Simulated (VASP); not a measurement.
Set up this calculation in VASP 6.6.1, as the native input.

| Quantity | Value |
| --- | --- |
| Task | single point |
| Functional | PBE0 |
| Potentials or basis | VASP PAW PBE potentials, release 64 (S, Be) |
| Cutoff | 520 eV |
| k mesh | 5 × 5 × 5 |
| Occupations | fermi-dirac, width 0.05 eV |
| Spin | no spin polarisation |
| Dipole correction | no |
| Grid for exact exchange (PRECFOCK) | Normal |
| Further INCAR settings | ALGO = Normal; EDIFF = 1e-07; NBANDS = 11 |
| Share of exact exchange | 0.25 |

The system is BeS.

```
S Be
1.0
     0.00000    2.42731    2.42731
     2.42731    0.00000    2.42731
     2.42731    2.42731    0.00000
S Be
1 1
Direct
  0.75000 0.75000 0.75000
  0.00000 0.00000 0.00000
```

One way to write it, as run:

POSCAR

```
BeS
1.0
    0.0000000000      2.4273056013      2.4273056013
    2.4273056013      0.0000000000      2.4273056013
    2.4273056013      2.4273056013      0.0000000000
S Be
1 1
Direct
    0.7500000000      0.7500000000      0.7500000000
    0.0000000000      0.0000000000      0.0000000000
```

INCAR.step1

```
ALGO = Normal
EDIFF = 1E-5
ENCUT = 520
GGA = PE
ISIF = 2
ISMEAR = -1
LASPH = T
LCHARG = F
LREAL = F
LWAVE = T
NBANDS = 11
NELM = 60
PREC = Accurate
SIGMA = 0.05
```

INCAR.step2

```
AEXX = 0.25
ALGO = Normal
EDIFF = 1E-7
ENCUT = 520
GGA = PE
ISIF = 2
ISMEAR = -1
ISTART = 1
LASPH = T
LCHARG = F
LHFCALC = T
LREAL = F
LWAVE = F
NBANDS = 11
NELM = 60
PREC = Accurate
PRECFOCK = Normal
SIGMA = 0.05
```

KPOINTS

```
k-points
0
Gamma
  5 5 5
```

Potentials or basis: VASP PAW PBE potentials, release 64 (S, Be).

Run with:

```console
$ cat potpaw_PBE.64/S/POTCAR potpaw_PBE.64/Be/POTCAR > POTCAR
$ cp INCAR.step1 INCAR
$ mpirun -np 1 vasp_std > vasp.out
$ cp INCAR.step2 INCAR
$ mpirun -np 1 vasp_std > vasp.out
```

It gave:

```
Pressure               : -0.2 GPa
Band gap on the k mesh : 5.12 eV (least direct gap 7.63 eV)
```

Caveat: the k points lie up to 0.45 Å⁻¹ apart; the PAW data sets were made with another functional, which shifts forces and pressure a little; an odd mesh through Γ misses points on the zone boundary, where band edges can lie.

Wall time 2.5 min on 1 thread of AMD EPYC 7R13 Processor (Zen 3) (shared host), peak memory 0.12 GiB.
